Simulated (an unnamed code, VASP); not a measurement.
**C: VASP beside the unnamed code**

```
C
1.0
     0.00000    1.78340    1.78340
     1.78340    0.00000    1.78340
     1.78340    1.78340    0.00000
C
2
Direct
  0.50000 0.50000 0.50000
  0.75000 0.75000 0.75000
```

Alike in both runs: task single point; functional LDA; k mesh 8 × 8 × 8; occupations gaussian, width 0.1 eV; no spin polarisation.

|  | VASP | unnamed code |
| --- | --- | --- |
| version | VASP 6.6.1 | unnamed code |
| potentials or method | VASP PAW LDA potentials, release 64 (C_h), cutoff 910 eV | scalar-relativistic, plane waves, PAW |
| valence electrons in the cell | 8 | 8 |

|  | VASP | unnamed code | unnamed code less VASP |
| --- | --- | --- | --- |
| gap on the k mesh at the Fermi level (eV) | 4.10 | 4.11 | +0.005 |
| least direct gap on the mesh (eV) | 5.54 | 5.54 | -0.004 |

LDA's correlation is that of Perdew and Zunger in VASP and of Perdew and Wang (1992) in the unnamed code.

Noted on VASP's run: the cutoff is short for stress, so the pressure is rough.

Time and hardware:

|  | VASP | unnamed code |
| --- | --- | --- |
| wall time | not given | 0.51 s |
| run on | 1 core | 2 threads |
| processor | AMD EPYC 7R13 (Zen 3) | AMD EPYC 7R43 (Zen 3) |
| launch command | `mpirun -np 1 vasp_std > vasp.out` | `dft run input.yaml --threads 2 --pin off --max-ram 6144MiB --backend cpu --events-out ev --progress --plain --runs-dir out` |

Each run was timed once on a shared host, so it is rough. A time includes anything else that the run computed. The unnamed code was a development build. These times show the scale of the cost.
